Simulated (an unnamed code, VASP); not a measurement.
# Two plane-wave programs on SiGe

POSCAR

```
SiGe
1.0
    4.0236304221      0.0000000000      0.0000000000
   -2.0118152110      3.4845661610      0.0000000000
    0.0000000000      0.0000000000      6.4061394587
Ge Si
2 2
Direct
    0.3333333333      0.6666666667     -0.0016269157
    0.6666666667      0.3333333333      0.4983730843
    0.3333333333      0.6666666667      0.3766269157
    0.6666666667      0.3333333333      0.8766269157
```

The input INCAR.step1:

```
SYSTEM = SiGe
PREC = Accurate ; ENCUT = 520
EDIFF = 1E-5 ; ISMEAR = -1
SIGMA = 0.02 ; LREAL = .False.
LASPH = .True. ; NELM = 60
ALGO = Normal ; ISIF = 2
LWAVE = .True. ; LCHARG = .False.
GGA = PE ; NBANDS = 26
KPAR = 4
```

Contents of INCAR.step2:

```
SYSTEM = SiGe
PREC = Accurate ; ENCUT = 520
EDIFF = 1E-7 ; ISMEAR = -1
SIGMA = 0.02 ; LREAL = .False.
LASPH = .True. ; NELM = 60
ALGO = Normal ; ISIF = 2
LWAVE = .False. ; LCHARG = .False.
GGA = PE ; LHFCALC = .True.
HFSCREEN = 0.2079 ; PRECFOCK = Normal
ISTART = 1 ; NBANDS = 26
KPAR = 4
```

File KPOINTS:

```
regular mesh
0
Gamma
  6 6 4
  0 0 0
```

Input for the unnamed code:

```yaml
crystal:
  lattice:
    - [4.0236304221, 0.0, 0.0]
    - [-2.011815211, 3.484566161, 0.0]
    - [0.0, 0.0, 6.4061394587]
  atoms:
    - { symbol: Ge, position: [0.3333333333, 0.6666666667, -0.0016269157] }
    - { symbol: Ge, position: [0.6666666667, 0.3333333333, 0.4983730843] }
    - { symbol: Si, position: [0.3333333333, 0.6666666667, 0.3766269157] }
    - { symbol: Si, position: [0.6666666667, 0.3333333333, 0.8766269157] }
kpoints:
  mp_grid: { grid: [6, 6, 4] }
  band_path:
    path:
      - [0.0, 0.0, 0.0]
      - [0.5, 0.0, 0.0]
      - [0.3333333333, 0.3333333333, 0.0]
      - [0.0, 0.0, 0.5]
      - [0.5, 0.0, 0.5]
      - [0.3333333333, 0.3333333333, 0.5]
      - [0.0, 0.0, -0.0625]
    npoints: 1
hamiltonian:
  xc: hse06
scf:
  occupations: { method: fermi_dirac, width: 0.02 }
  n_extra_bands: 5
output:
  forces: true
  stress: true
  eigenvalues: true
```

Change from the starting cell: epitaxial_xy strain +3.0%.

Alike in both runs: task single point; functional HSE06; k mesh 6 × 6 × 4; occupations fermi-dirac, width 0.02 eV; no spin polarisation.

```csv
,VASP,unnamed code
version,VASP 6.6.1,unnamed code
potentials or method,"VASP PAW PBE potentials, release 64 (Ge_d, Si)","plane waves, PAW"
plane-wave cutoff (eV),520,420
valence electrons in the cell,36,36
```

```csv
,VASP,unnamed code,unnamed code less VASP
pressure (GPa),-3.9,-3.7,+0.18
"traceless stress, the component that is largest in VASP (GPa)",3.77,3.76,-0.008
rms of the force components (eV/Å),0.011,0.013,+0.0014
```

Atom by atom the forces differ by 0.001 eV/Å (rms over components). The unnamed code's warnings: stress exchange threshold loose, stress scf threshold loose.

How long it took:

- unnamed code: 132 s of wall time on 2 threads of an Arm Neoverse V2, started by `dft run input.yaml --threads 2 --pin off --max-ram 2211MiB --backend cpu --events-out ev --progress --plain --runs-dir out`.

Each time is that of a single run on a shared host, so it is rough. A run may also have computed things that aren't shown. The unnamed code was a development build. These times show the scale of the cost.
